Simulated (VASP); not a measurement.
# Al2O3 (R-3c) in VASP: single point with r2SCAN

Aim: the single point of Al2O3 with r2SCAN.

All numbers are computed with VASP 6.6.1; they aren't measurements. Logs are shortened: lines on timing, memory, paths and dates and some standing lists are left out, and cuts for length are marked.

### Step 1. The cell of the first run

It takes space group R-3c (No. 167, trigonal). Conventional cell: a = 4.808 Å, b = 4.808 Å, c = 13.123 Å, α = 90.00°, β = 90.00°, γ = 120.00°. Within 2.5 Å of Al (site symmetry 3) lie 6 O at 1.87 to 1.99 Å. Within 2.9 Å of O (site symmetry 2) lie 4 Al at 1.87 to 1.99 Å and 12 O at 2.55 to 2.89 Å.

### Step 2. Single point, r2SCAN

POSCAR

```
Al2O3
1.0
    2.4039417609      1.3879164236      4.3742070947
   -2.4039417609      1.3879164236      4.3742070947
    0.0000000000     -2.7758328448      4.3742070955
Al O
4 6
Direct
    0.6479213249      0.6479213249      0.6479213249
    0.8520786751      0.8520786751      0.8520786751
    0.1479213249      0.1479213249      0.1479213249
    0.3520786751      0.3520786751      0.3520786751
    0.4436562505      0.0563437495      0.7500000000
    0.9436562505      0.2500000000      0.5563437495
    0.0563437495      0.7500000000      0.4436562505
    0.7500000000      0.4436562505      0.0563437495
    0.2500000000      0.5563437495      0.9436562505
    0.5563437495      0.9436562505      0.2500000000
```

INCAR.step1

```
  ALGO = Normal
  EDIFF = 1E-5
  ENCUT = 660
  GGA = PE
  GGA_COMPAT = F
  ISMEAR = -1
  LASPH = T
  LCHARG = F
  LREAL = F
  LWAVE = T
  NBANDS = 35
  NELM = 120
  PREC = Accurate
  SIGMA = 0.01
```

INCAR.step2

```
  ALGO = Normal
  EDIFF = 1E-6
  ENCUT = 660
  GGA_COMPAT = F
  ISIF = 2
  ISMEAR = -1
  ISTART = 1
  LASPH = T
  LCHARG = F
  LMIXTAU = T
  LREAL = F
  LWAVE = F
  METAGGA = R2SCAN
  NBANDS = 35
  NELM = 120
  PREC = Accurate
  SIGMA = 0.01
```

KPOINTS

```
k-points
0
Gamma
  2 2 2
```

Potentials or basis: VASP PAW PBE potentials, release 64 (Al, O).

The run is started by

```sh
cat potpaw_PBE.64/Al/POTCAR potpaw_PBE.64/O/POTCAR > POTCAR
cp INCAR.step1 INCAR
mpirun -np 1 vasp_std > vasp.out
cp INCAR.step2 INCAR
mpirun -np 1 vasp_std > vasp.out
```

OUTCAR:

```text
EDIFF = 1E-6
   ENCUT = 660
   ISIF = 2
   ISMEAR = -1
   ISTART = 1
   LASPH = T
   LREAL = F
   METAGGA = R2SCAN
   NELM = 120
   PREC = Accurate

 ion  position               nearest neighbor table
   1  0.648  0.648  0.648-   6 1.87   9 1.87  10 1.87   5 1.99   7 1.99   8 1.99   2 2.68   4 2.82
                             4 2.82   4 2.82   2 3.25   2 3.25   2 3.25
   2  0.852  0.852  0.852-   9 1.87   6 1.87  10 1.87   5 1.99   8 1.99   7 1.99   1 2.68   3 2.82
                             3 2.82   3 2.82   1 3.25   1 3.25   1 3.25
   3  0.148  0.148  0.148-   8 1.87   7 1.87   5 1.87  10 1.99   9 1.99   6 1.99   4 2.68   2 2.82
                             2 2.82   2 2.82   4 3.25   4 3.25   4 3.25
   4  0.352  0.352  0.352-   7 1.87   8 1.87   5 1.87  10 1.99   6 1.99   9 1.99   3 2.68   1 2.82
                             1 2.82   1 2.82   3 3.25   3 3.25   3 3.25
   5  0.444  0.056  0.750-   3 1.87   4 1.87   1 1.99   2 1.99
   6  0.944  0.250  0.556-   1 1.87   2 1.87   4 1.99   3 1.99
   7  0.056  0.750  0.444-   4 1.87   3 1.87   1 1.99   2 1.99
   8  0.750  0.444  0.056-   3 1.87   4 1.87   2 1.99   1 1.99
   9  0.250  0.556  0.944-   2 1.87   1 1.87   3 1.99   4 1.99
  10  0.556  0.944  0.250-   1 1.87   2 1.87   3 1.99   4 1.99

  LATTYP: Found a trigonal (rhomboedric) cell.
 ALAT       =     5.1806308203
 COS(alpha) =     0.5693617619

  Lattice vectors:

 A1 = (   2.4039417609,   1.3879164236,   4.3742070947)
 A2 = (  -2.4039417609,   1.3879164236,   4.3742070947)
 A3 = (   0.0000000000,  -2.7758328448,   4.3742070955)

Analysis of symmetry for initial positions (statically):
=====================================================================
 Subroutine PRICEL returns:
 Original cell was already a primitive cell.

 Routine SETGRP: Setting up the symmetry group for a
 trigonal (rhombohedral) supercell.

 Subroutine GETGRP returns: Found 12 space group operations
 (whereof  6 operations were pure point group operations)
 out of a pool of 12 trial point group operations.

The static configuration has the point symmetry S_6 .
 The point group associated with its full space group is D_3d.

Analysis of symmetry for dynamics (positions and initial velocities):
=====================================================================
 Subroutine PRICEL returns:
 Original cell was already a primitive cell.

 Routine SETGRP: Setting up the symmetry group for a
 trigonal (rhombohedral) supercell.

 Subroutine GETGRP returns: Found 12 space group operations
 (whereof  6 operations were pure point group operations)
 out of a pool of 12 trial point group operations.

The dynamic configuration has the point symmetry S_6 .
 The point group associated with its full space group is D_3d.

 Subroutine INISYM returns: Found 12 space group operations
 (whereof  6 operations are pure point group operations),
 and found     1 'primitive' translations

----------------------------------------------------------------------------------------

                                     Primitive cell

  volume of cell :      87.5665

  direct lattice vectors                    reciprocal lattice vectors
     2.403941761  1.387916424  4.374207095     0.207991728  0.120084080  0.076204287
    -2.403941761  1.387916424  4.374207095    -0.207991728  0.120084080  0.076204287
     0.000000000 -2.775832845  4.374207096     0.000000000 -0.240168160  0.076204287

  length of vectors
     5.180630820  5.180630820  5.180630820     0.251967931  0.251967931  0.251967931

  position of ions in fractional coordinates (direct lattice)
     0.647921325  0.647921325  0.647921325
     0.852078675  0.852078675  0.852078675
     0.147921325  0.147921325  0.147921325
     0.352078675  0.352078675  0.352078675
     0.443656250  0.056343750  0.750000000
     0.943656250  0.250000000  0.556343750
     0.056343750  0.750000000  0.443656250
     0.750000000  0.443656250  0.056343750
     0.250000000  0.556343750  0.943656250
     0.556343750  0.943656250  0.250000000

  ion indices of the primitive-cell ions
   primitive index   ion index
                 1           1
                 2           2
                 3           3
                 4           4
                 5           5
                 6           6
                 7           7
                 8           8
                 9           9
                10          10

----------------------------------------------------------------------------------------

 KPOINTS: k-points

Automatic generation of k-mesh.
 Grid dimensions read from file:
 generate k-points for:    2    2    2

 Generating k-lattice:

  Cartesian coordinates                     Fractional coordinates (reciprocal lattice)
     0.103995864  0.060042040  0.038102144     0.500000000  0.000000000  0.000000000
    -0.103995864  0.060042040  0.038102144     0.000000000  0.500000000  0.000000000
     0.000000000 -0.120084080  0.038102144     0.000000000  0.000000000  0.500000000

  Length of vectors
     0.125983966  0.125983966  0.125983966

  Shift w.r.t. Gamma in fractional coordinates (k-lattice)
     0.000000000  0.000000000  0.000000000

 Subroutine IBZKPT returns following result:
 ===========================================

 Found      4 irreducible k-points:

 Following reciprocal coordinates:
            Coordinates               Weight
  0.000000  0.000000  0.000000      1.000000
  0.500000  0.000000  0.000000      3.000000
  0.500000  0.500000  0.000000      3.000000
  0.500000  0.500000  0.500000      1.000000
   k-points           NKPTS =      4   k-points in BZ     NKDIM =      4   number of bands    NBANDS=     35
   number of dos      NEDOS =    301   number of ions     NIONS =     10
   total plane-waves  NPLWV = 110592
   dimension x,y,z NGX =    48 NGY =   48 NGZ =   48
   dimension x,y,z NGXF=    96 NGYF=   96 NGZF=   96
   ions per type =               4   6
   NGX,Y,Z   is equivalent  to a cutoff of  15.40, 15.40, 15.40 a.u.
   NGXF,Y,Z  is equivalent  to a cutoff of  30.81, 30.81, 30.81 a.u.
 SYSTEM =  unknown system
   PREC   = accura    normal or accurate (medium, high low for compatibility)
   ISTART =      1    job   : 0-new  1-cont  2-samecut
   ICHARG =      0    charge: 1-file 2-atom 10-const
   ISPIN  =      1    spin polarized calculation?
   LNONCOLLINEAR =      F non collinear calculations
   LSORBIT =      F    spin-orbit coupling
   LASPH  =      T    aspherical Exc in radial PAW
   ENCUT  =  660.0 eV  48.51 Ry    6.96 a.u.  10.85 10.85 10.85*2*pi/ulx,y,z
   NELM   =    120;   NELMIN=  2; NELMDL=  0     # of ELM steps
   EDIFF  = 0.1E-05   stopping-criterion for ELM
   LREAL  =      F    real-space projection
   EDIFFG = 0.1E-04   stopping-criterion for IOM
   NSW    =      0    number of steps for IOM
   IBRION =     -1    ionic relax: 0-MD 1-quasi-New 2-CG
   NFREE  =      0    steps in history (QN), initial steepest desc. (CG)
   ISIF   =      2    stress and relaxation
   ISYM   =      2    0-nonsym 1-usesym 2-fastsym
   POTIM  = 0.5000    time-step for ionic-motion
   TEBEG  =    0.0;   TEEND  =   0.0 temperature during run
   PSTRESS=    0.0 pullay stress
   NELECT =      48.0000    total number of electrons
   NUPDOWN=      -1.0000    fix difference up-down
   EMIN   =  10.00;   EMAX   =-10.00  energy-range for DOS
   EFERMI =   0.00;   METHOD = LEGACY
   ISMEAR =    -1;   SIGMA  =   0.01  broadening in eV -4-tet -1-fermi 0-gaus
   EFERMI_NEDOS =   21; number of points for ismear=-14 and -15
   IALGO  =     38    algorithm
   IMIX   =      4    mixing-type and parameters
     AMIX     =   0.40;   BMIX     =  1.00
     AMIX_MAG =   1.60;   BMIX_MAG =  1.00
  volume/ion in A,a.u.               =       8.76        59.09
  Fermi-wavevector in a.u.,A,eV,Ry     =   1.339808  2.531870 24.423627  1.795086
  Thomas-Fermi vector in A             =   2.468171
   LORBIT       =      0    0 simple, 1 ext, 2 COOP (PROOUT), +10 PAW based schemes
   METAGGA = R2SCAN    functional components
   LHFCALC =     F    Hartree Fock is set to
   AEXX    =    0.0000 exact exchange contribution
   IVDW    =     0    specifies the selected vdW correction
   LEPSILON=     F    determine dielectric tensor
   LRPA    =     F    only Hartree local field effects (RPA)
 non-spin polarized calculation
  energy-cutoff  :      660.00
  volume of cell :       87.57
 maximum number of plane-waves:      3384
 NGX is ok and might be reduce to    48

 number of electron      47.9999998 magnetization

 Free energy of the ion-electron system (eV)
  ---------------------------------------------------
  ext. energy  EPLUGINS =         0.00000000
  ---------------------------------------------------
  free energy    TOTEN  =       -96.19455605 eV

  energy without entropy =      -96.19455605  energy(sigma->0) =      -96.19455605

 E-fermi :   5.6779     XC(G=0): -12.0704

 val. band max:        5.4128682834   @ k =   0.0000   0.0000   0.0000
 cond. band min:      12.1695517078   @ k =   0.0000   0.0000   0.0000
 fundamental gap:      6.7566834244
 Fermi energy:         5.6778684372

 k-point     1 :       0.0000    0.0000    0.0000
  band No.  band energies     occupation
      1     -14.5631      2.00000
      2     -12.3843      2.00000
      3     -12.1287      2.00000
      4     -12.1287      2.00000
      5     -11.8316      2.00000
      6     -11.8316      2.00000
[... 27 lines left out ...]
     34      19.8261      0.00000
     35      20.9396      0.00000

 k-point     2 :       0.5000    0.0000    0.0000
  band No.  band energies     occupation
      1     -13.4751      2.00000
      2     -13.4751      2.00000
      3     -12.1376      2.00000
      4     -12.1376      2.00000
      5     -12.0166      2.00000
      6     -12.0166      2.00000
[... 27 lines left out ...]
     34      19.0587      0.00000
     35      19.4791      0.00000

 k-point     3 :       0.5000    0.5000    0.0000
  band No.  band energies     occupation
      1     -13.4620      2.00000
      2     -12.8297      2.00000
      3     -12.6394      2.00000
      4     -12.4676      2.00000
      5     -12.2303      2.00000
      6     -11.7840      2.00000
[... 27 lines left out ...]
     34      19.3210      0.00000
     35      19.5487      0.00000

 k-point     4 :       0.5000    0.5000    0.5000
  band No.  band energies     occupation
      1     -13.6153      2.00000
      2     -13.6153      2.00000
      3     -11.9960      2.00000
      4     -11.9960      2.00000
      5     -11.9960      2.00000
      6     -11.9960      2.00000
[... 27 lines left out ...]
     34      18.9659      0.00000
     35      20.7659      0.00000

------------------------ aborting loop because EDIFF is reached ----------------------------------------

  FORCE on cell =-STRESS in cart. coord.  units (eV):
  Direction    XX          YY          ZZ          XY          YZ          ZX
  --------------------------------------------------------------------------------------
  -------------------------------------------------------------------------------------
  Total       -4.5730096     -4.5730096     -4.4472101      0.0000000      0.0000000      0.0000000
  in kB      -83.6709782    -83.6709782    -81.3692635      0.0000000      0.0000000      0.0000000
  external PRESSURE =     -82.9037400 kB  Pullay stress =       0.0000000 kB

 VOLUME and BASIS-vectors are now :
 -----------------------------------------------------------------------------
  energy-cutoff  :      660.00
  volume of cell :       87.57
      direct lattice vectors                 reciprocal lattice vectors
     2.403941761  1.387916424  4.374207095     0.207991728  0.120084080  0.076204287
    -2.403941761  1.387916424  4.374207095    -0.207991728  0.120084080  0.076204287
     0.000000000 -2.775832845  4.374207096     0.000000000 -0.240168160  0.076204287

 POSITION                                       TOTAL-FORCE (eV/Angst)
 -----------------------------------------------------------------------------------
      0.00000      0.00000      8.50243         0.000000      0.000000      0.024934
      0.00000      0.00000     11.18151         0.000000     -0.000000     -0.024934
      0.00000      0.00000      1.94112         0.000000      0.000000      0.024934
      0.00000      0.00000      4.62020         0.000000     -0.000000     -0.024934
      0.93108     -1.38792      5.46776         0.023407     -0.000000     -0.000000
      1.66751      0.11238      7.65486         0.011703      0.020271     -0.000000
     -1.66751     -0.11238      5.46776        -0.011703     -0.020271      0.000000
      0.73643      1.50029      5.46776        -0.011703      0.020271     -0.000000
     -0.73643     -1.50029      7.65486         0.011703     -0.020271      0.000000
     -0.93108      1.38792      7.65486        -0.023407     -0.000000     -0.000000
 -----------------------------------------------------------------------------------
    total drift:                               -0.000000      0.000000      0.000000

  FREE ENERGIE OF THE ION-ELECTRON SYSTEM (eV)
  ---------------------------------------------------
  free  energy   TOTEN  =       -96.1945560499 eV

  energy  without entropy=      -96.1945560499  energy(sigma->0) =      -96.19455605
```

It took 1.8 min on 1 thread of Intel Xeon 8481C, shared host; peak memory 0.34 GiB.

What came out:

```yaml
Free_energy: -96.1946 eV
Pressure: -8.3 GPa
Largest_force: 0.025 eV/Å
Band_gap_on_the_k_mesh: 6.76 eV
```

Forces in eV/Å, atoms in the order of the input:
```
Al   0.000  0.000  0.025
Al   0.000  0.000 -0.025
Al   0.000  0.000  0.025
Al   0.000  0.000 -0.025
O    0.023  0.000  0.000
O    0.012  0.020  0.000
O   -0.012 -0.020  0.000
O   -0.012  0.020  0.000
O    0.012 -0.020  0.000
O   -0.023  0.000  0.000
```

Levels at points of the mesh, in eV from the valence-band top:
```csv
k point,band 20,band 21,band 22,band 23,band 24,band 25,band 26,band 27,band 28,band 29
"(0.00, 0.00, 0.00)",-0.49,-0.49,-0.05,-0.05,0.00,6.76,9.87,11.53,12.31,12.31
"(0.50, 0.00, 0.00)",-1.32,-0.89,-0.89,-0.27,-0.27,10.10,10.10,10.37,10.37,12.58
"(0.50, 0.50, 0.00)",-1.28,-1.01,-0.89,-0.74,-0.25,10.39,10.42,10.57,11.14,11.93
"(0.50, 0.50, 0.50)",-1.97,-0.38,-0.38,-0.38,-0.38,9.29,9.29,11.89,11.89,13.25
```

Caveat: the k points lie up to 0.79 Å⁻¹ apart; the PAW data sets were made with another functional, which shifts forces and pressure a little.
